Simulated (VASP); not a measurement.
# TaCl2F (P-1) in VASP: single point with PBE

Aim: the single point of TaCl2F with PBE.

Program: VASP 6.6.1. These are calculated values, not measurements. Logs are shortened: lines on timing, memory, paths and dates and some standing lists are left out, and cuts for length are marked.

**1. The cell of the first run**

The typed cell holds 4 atoms: a = 4.107 Å, b = 3.151 Å, c = 7.435 Å, α = 78.14°, β = 74.34°, γ = 89.95°.

The cell was generated, and may not be a known phase.

**2. Single point, PBE**

INCAR reads:

```
SYSTEM = TaCl2F
PREC     = Accurate       ! precision mode
ENCUT    = 600            ! plane-wave cutoff, eV
EDIFF    = 1E-6           ! SCF threshold, eV
ISMEAR   = 0              ! smearing method
SIGMA    = 0.15           ! smearing width, eV
LREAL    = .FALSE.        ! projectors in reciprocal space
LASPH    = .TRUE.         ! aspherical terms in the spheres
NELM     = 120            ! most SCF steps
ALGO     = Normal         ! electronic algorithm
ISIF     = 2              ! what is computed and relaxed
LWAVE    = .FALSE.        ! write WAVECAR
LCHARG   = .FALSE.        ! write CHGCAR
GGA      = PE             ! functional
NBANDS   = 24             ! bands
GGA_COMPAT= .FALSE.
```

KPOINTS reads:

```
Automatic mesh
0
G
  4 4 2
  0 0 0
```

POSCAR reads:

```
TaCl2F
1.0
    4.1065091180      0.0008380981      0.0076815215
    0.0019591835      3.1513681781     -0.0060614637
    1.9940702128      1.5409288005      6.9950573951
Ta Cl F
1 2 1
Direct
    0.0000000000      0.0000000000      0.0000000000
    0.8668367333      0.3680305139      0.2726992708
    0.1331632667      0.6319694861      0.7273007292
    0.5000000000      0.0000000000      0.0000000000
```

Potentials or basis: VASP PAW PBE potentials, release 64 (Ta_pv, Cl, F).

On the command line:

```console
$ cat potpaw_PBE.64/Ta_pv/POTCAR potpaw_PBE.64/Cl/POTCAR potpaw_PBE.64/F/POTCAR > POTCAR
$ mpirun -np 1 vasp_std > vasp.out
```

OUTCAR:

```text
SYSTEM = TaCl2F
   PREC = Accurate
   ENCUT = 600
   EDIFF = 1E-6
   ISMEAR = 0
   LREAL = .FALSE.
   LASPH = .TRUE.
   NELM = 120
   ISIF = 2
   GGA = PE

 ion  position               nearest neighbor table
   1  0.000  0.000  0.000-   4 2.05   4 2.05   2 2.47   3 2.47   3 2.47   2 2.47
   2  0.867  0.368  0.273-   1 2.47   1 2.47
   3  0.133  0.632  0.727-   1 2.47   1 2.47
   4  0.500  0.000  0.000-   1 2.05   1 2.05

  LATTYP: Found a triclinic cell.
 ALAT       =     7.4351600886
 B/A-ratio  =     0.5523104196
 C/A-ratio  =     0.4238475808
 COS(alpha) =     0.0008221821
 COS(beta)  =     0.2056056351
 COS(gamma) =     0.2699963259

  Lattice vectors:

 A1 = (   1.9940702128,   1.5409288005,   6.9950573951)
 A2 = (   4.1065091180,   0.0008380981,   0.0076815215)
 A3 = (   0.0019591835,   3.1513681781,  -0.0060614637)

Analysis of symmetry for initial positions (statically):
=====================================================================
 Subroutine PRICEL returns:
 Original cell was already a primitive cell.

 Routine SETGRP: Setting up the symmetry group for a
 triclinic supercell.

 Subroutine GETGRP returns: Found  2 space group operations
 (whereof  2 operations were pure point group operations)
 out of a pool of  2 trial point group operations.

The static configuration has the point symmetry S_2 .

Analysis of symmetry for dynamics (positions and initial velocities):
=====================================================================
 Subroutine PRICEL returns:
 Original cell was already a primitive cell.

 Routine SETGRP: Setting up the symmetry group for a
 triclinic supercell.

 Subroutine GETGRP returns: Found  2 space group operations
 (whereof  2 operations were pure point group operations)
 out of a pool of  2 trial point group operations.

The dynamic configuration has the point symmetry S_2 .

 Subroutine INISYM returns: Found  2 space group operations
 (whereof  2 operations are pure point group operations),
 and found     1 'primitive' translations

----------------------------------------------------------------------------------------

                                     Primitive cell

  volume of cell :      90.5140

  direct lattice vectors                    reciprocal lattice vectors
     4.106509118  0.000838098  0.007681521     0.243645698 -0.000284946 -0.069392933
     0.001959183  3.151368178 -0.006061464     0.000066002  0.317188018 -0.069891602
     1.994070213  1.540928800  6.995057395    -0.000267499  0.000275168  0.142973723

  length of vectors
     4.106516388  3.151374617  7.435160089     0.253335127  0.324796981  0.142974238

  position of ions in fractional coordinates (direct lattice)
     0.000000000  0.000000000  0.000000000
     0.866836733  0.368030514  0.272699271
     0.133163267  0.631969486  0.727300729
     0.500000000  0.000000000  1.000000000

  ion indices of the primitive-cell ions
   primitive index   ion index
                 1           1
                 2           2
                 3           3
                 4           4

----------------------------------------------------------------------------------------

 KPOINTS: Automatic mesh

Automatic generation of k-mesh.
 Grid dimensions read from file:
 generate k-points for:    4    4    2

 Generating k-lattice:

  Cartesian coordinates                     Fractional coordinates (reciprocal lattice)
     0.060911425 -0.000071236 -0.017348233     0.250000000  0.000000000 -0.000000000
     0.000016501  0.079297004 -0.017472900     0.000000000  0.250000000  0.000000000
    -0.000133749  0.000137584  0.071486861    -0.000000000  0.000000000  0.500000000

  Length of vectors
     0.063333782  0.081199245  0.071487119

  Shift w.r.t. Gamma in fractional coordinates (k-lattice)
     0.000000000  0.000000000  0.000000000

 Subroutine IBZKPT returns following result:
 ===========================================

 Found     20 irreducible k-points:

 Following reciprocal coordinates:
            Coordinates               Weight
  0.000000  0.000000  0.000000      1.000000
  0.250000  0.000000 -0.000000      2.000000
  0.500000  0.000000 -0.000000      1.000000
 -0.000000  0.250000  0.000000      2.000000
  0.250000  0.250000  0.000000      2.000000
  0.500000  0.250000  0.000000      2.000000
[... 12 lines left out ...]
  0.250000  0.500000  0.500000      2.000000
  0.500000  0.500000  0.500000      1.000000
   k-points           NKPTS =     20   k-points in BZ     NKDIM =     20   number of bands    NBANDS=     24
   number of dos      NEDOS =    301   number of ions     NIONS =      4
   total plane-waves  NPLWV =  60480
   dimension x,y,z NGX =    36 NGY =   28 NGZ =   60
   dimension x,y,z NGXF=    72 NGYF=   56 NGZF=  120
   ions per type =               1   2   1
   NGX,Y,Z   is equivalent  to a cutoff of  14.57, 14.77, 13.42 a.u.
   NGXF,Y,Z  is equivalent  to a cutoff of  29.15, 29.54, 26.83 a.u.
 SYSTEM =  TaCl2F
   PREC   = accura    normal or accurate (medium, high low for compatibility)
   ISTART =      0    job   : 0-new  1-cont  2-samecut
   ICHARG =      2    charge: 1-file 2-atom 10-const
   ISPIN  =      1    spin polarized calculation?
   LNONCOLLINEAR =      F non collinear calculations
   LSORBIT =      F    spin-orbit coupling
   LASPH  =      T    aspherical Exc in radial PAW
   ENCUT  =  600.0 eV  44.10 Ry    6.64 a.u.   8.20  6.29 14.85*2*pi/ulx,y,z
   NELM   =    120;   NELMIN=  2; NELMDL= -5     # of ELM steps
   EDIFF  = 0.1E-05   stopping-criterion for ELM
   LREAL  =      F    real-space projection
   EDIFFG = 0.1E-04   stopping-criterion for IOM
   NSW    =      0    number of steps for IOM
   IBRION =     -1    ionic relax: 0-MD 1-quasi-New 2-CG
   NFREE  =      0    steps in history (QN), initial steepest desc. (CG)
   ISIF   =      2    stress and relaxation
   ISYM   =      2    0-nonsym 1-usesym 2-fastsym
   POTIM  = 0.5000    time-step for ionic-motion
   TEBEG  =    0.0;   TEEND  =   0.0 temperature during run
   PSTRESS=    0.0 pullay stress
   NELECT =      32.0000    total number of electrons
   NUPDOWN=      -1.0000    fix difference up-down
   EMIN   =  10.00;   EMAX   =-10.00  energy-range for DOS
   EFERMI =   0.00;   METHOD = LEGACY
   ISMEAR =     0;   SIGMA  =   0.15  broadening in eV -4-tet -1-fermi 0-gaus
   EFERMI_NEDOS =   21; number of points for ismear=-14 and -15
   IALGO  =     38    algorithm
   IMIX   =      4    mixing-type and parameters
     AMIX     =   0.40;   BMIX     =  1.00
     AMIX_MAG =   1.60;   BMIX_MAG =  1.00
  volume/ion in A,a.u.               =      22.63       152.70
  Fermi-wavevector in a.u.,A,eV,Ry     =   1.157585  2.187519 18.231852  1.340003
  Thomas-Fermi vector in A             =   2.294195
   LORBIT       =      0    0 simple, 1 ext, 2 COOP (PROOUT), +10 PAW based schemes
   GGA     = PE    functional components
   LHFCALC =     F    Hartree Fock is set to
   AEXX    =    0.0000 exact exchange contribution
   IVDW    =     0    specifies the selected vdW correction
   LEPSILON=     F    determine dielectric tensor
   LRPA    =     F    only Hartree local field effects (RPA)
 non-spin polarized calculation
 Gauss-broadening in eV      SIGMA  =   0.15
  energy-cutoff  :      600.00
  volume of cell :       90.51
 maximum number of plane-waves:      3033
 NGX is ok and might be reduce to    36
   NGX = 17   NGY = 13   NGZ = 29

 number of electron      32.0000009 magnetization

 Free energy of the ion-electron system (eV)
  ---------------------------------------------------
  ext. energy  EPLUGINS =         0.00000000
  ---------------------------------------------------
  free energy    TOTEN  =       -23.53739755 eV

  energy without entropy =      -23.47807131  energy(sigma->0) =      -23.50773443

 E-fermi :   3.2524     XC(G=0):  -8.6108

 val. band max:        3.2450531785   @ k =   0.5000   0.2500   0.5000
 cond. band min:       3.2659765130   @ k =  -0.0000   0.2500   0.5000
 fundamental gap:      0.0209233345
 Fermi energy:         3.2524242067

 k-point     1 :       0.0000    0.0000    0.0000
  band No.  band energies     occupation
      1     -33.3931      2.00000
      2     -33.0382      2.00000
      3     -32.6026      2.00000
      4     -23.6113      2.00000
      5     -14.3231      2.00000
      6     -13.7764      2.00000
[... 16 lines left out ...]
     23       9.7555      0.00000
     24      10.2488      0.00000

 k-point     2 :       0.2500    0.0000   -0.0000
  band No.  band energies     occupation
      1     -33.4739      2.00000
      2     -33.0369      2.00000
      3     -32.6014      2.00000
      4     -23.2815      2.00000
      5     -14.2848      2.00000
      6     -13.7648      2.00000
[... 16 lines left out ...]
     23       9.2304      0.00000
     24      10.3710      0.00000

 k-point     3 :       0.5000    0.0000   -0.0000
  band No.  band energies     occupation
      1     -33.5519      2.00000
      2     -33.0355      2.00000
      3     -32.6003      2.00000
      4     -22.9366      2.00000
      5     -14.2463      2.00000
      6     -13.7545      2.00000
[... 16 lines left out ...]
     23       9.8016      0.00000
     24      10.1330      0.00000

 k-point     4 :      -0.0000    0.2500    0.0000
  band No.  band energies     occupation
      1     -33.3784      2.00000
      2     -33.0106      2.00000
      3     -32.7743      2.00000
      4     -23.5720      2.00000
      5     -13.8831      2.00000
      6     -13.7148      2.00000
[... 16 lines left out ...]
     23       9.4358      0.00000
     24      11.5416      0.00000

 k-point     5 :       0.2500    0.2500    0.0000
  band No.  band energies     occupation
      1     -33.4583      2.00000
      2     -33.0093      2.00000
      3     -32.7729      2.00000
      4     -23.2457      2.00000
      5     -13.8395      2.00000
      6     -13.7068      2.00000
[... 16 lines left out ...]
     23      10.1351      0.00000
     24      10.9190      0.00000

 k-point     6 :       0.5000    0.2500    0.0000
  band No.  band energies     occupation
      1     -33.5355      2.00000
      2     -33.0080      2.00000
      3     -32.7715      2.00000
      4     -22.9046      2.00000
      5     -13.8111      2.00000
      6     -13.6832      2.00000
[... 16 lines left out ...]
     23      10.1663      0.00000
     24      10.5192      0.00000
[... 271 lines left out ...]
 k-point    17 :      -0.2500    0.2500    0.5000
  band No.  band energies     occupation
      1     -33.4583      2.00000
      2     -33.0093      2.00000
      3     -32.7729      2.00000
      4     -23.2456      2.00000
      5     -13.8120      2.00000
      6     -13.7348      2.00000
[... 16 lines left out ...]
     23      10.1161      0.00000
     24      10.9157      0.00000

 k-point    18 :      -0.0000    0.5000    0.5000
  band No.  band energies     occupation
      1     -33.3637      2.00000
      2     -32.9828      2.00000
      3     -32.9408      2.00000
      4     -23.5325      2.00000
      5     -13.6650      2.00000
      6     -13.3660      2.00000
[... 16 lines left out ...]
     23      10.4075      0.00000
     24      10.5852      0.00000

 k-point    19 :       0.2500    0.5000    0.5000
  band No.  band energies     occupation
      1     -33.4427      2.00000
      2     -32.9815      2.00000
      3     -32.9392      2.00000
      4     -23.2095      2.00000
      5     -13.6408      2.00000
      6     -13.3394      2.00000
[... 16 lines left out ...]
     23       9.7209      0.00000
     24      10.3746      0.00000

 k-point    20 :       0.5000    0.5000    0.5000
  band No.  band energies     occupation
      1     -33.5190      2.00000
      2     -32.9802      2.00000
      3     -32.9376      2.00000
      4     -22.8721      2.00000
      5     -13.6163      2.00000
      6     -13.3124      2.00000
[... 16 lines left out ...]
     23      10.2998      0.00000
     24      10.3395      0.00000

------------------------ aborting loop because EDIFF is reached ----------------------------------------

  FORCE on cell =-STRESS in cart. coord.  units (eV):
  Direction    XX          YY          ZZ          XY          YZ          ZX
  --------------------------------------------------------------------------------------
  -------------------------------------------------------------------------------------
  Total        0.1041209     -0.0209003      0.0807229     -0.0005511     -0.0060310      0.0018672
  in kB        1.8430324     -0.3699545      1.4288671     -0.0097557     -0.1067545      0.0330514
  external PRESSURE =       0.9673150 kB  Pullay stress =       0.0000000 kB

 VOLUME and BASIS-vectors are now :
 -----------------------------------------------------------------------------
  energy-cutoff  :      600.00
  volume of cell :       90.51
      direct lattice vectors                 reciprocal lattice vectors
     4.106509118  0.000838098  0.007681521     0.243645698 -0.000284946 -0.069392933
     0.001959183  3.151368178 -0.006061464     0.000066002  0.317188018 -0.069891602
     1.994070213  1.540928800  6.995057395    -0.000267499  0.000275168  0.142973723

 POSITION                                       TOTAL-FORCE (eV/Angst)
 -----------------------------------------------------------------------------------
      0.00000      0.00000      0.00000         0.000000      0.000000      0.000000
      4.10418      1.58074      1.91197        -0.000223     -0.000107      0.004868
      1.99836      3.11240      5.08470         0.000223      0.000107     -0.004868
      2.05325      0.00042      0.00384         0.000000      0.000000      0.000000
 -----------------------------------------------------------------------------------
    total drift:                               -0.000000     -0.000000     -0.000000

  FREE ENERGIE OF THE ION-ELECTRON SYSTEM (eV)
  ---------------------------------------------------
  free  energy   TOTEN  =       -23.5373975496 eV

  energy  without entropy=      -23.4780713130  energy(sigma->0) =      -23.50773443
```

Wall time 40 s (1 thread of Intel Xeon 8481C, shared host); peak memory 0.26 GiB.

Results:

| Property | Result |
| --- | --- |
| Free energy | -23.5374 eV |
| Pressure | 0.1 GPa |
| Largest force | 0.005 eV/Å |
| Band gap on the k mesh | zero (bands 16 and 17 overlap by 0.95 eV) |

Forces in eV/Å, atoms in the order of the input:
```
Ta   0.000  0.000  0.000
Cl   0.000  0.000  0.005
Cl   0.000  0.000 -0.005
F    0.000  0.000  0.000
```

Caveat: the k points lie up to 0.51 Å⁻¹ apart, too coarse for converged energies and pressures of a metal; spin-orbit coupling is left out, which moves the levels of the heavy elements.

The gap in the log of VASP goes by the Fermi energy; the results here count the filled bands.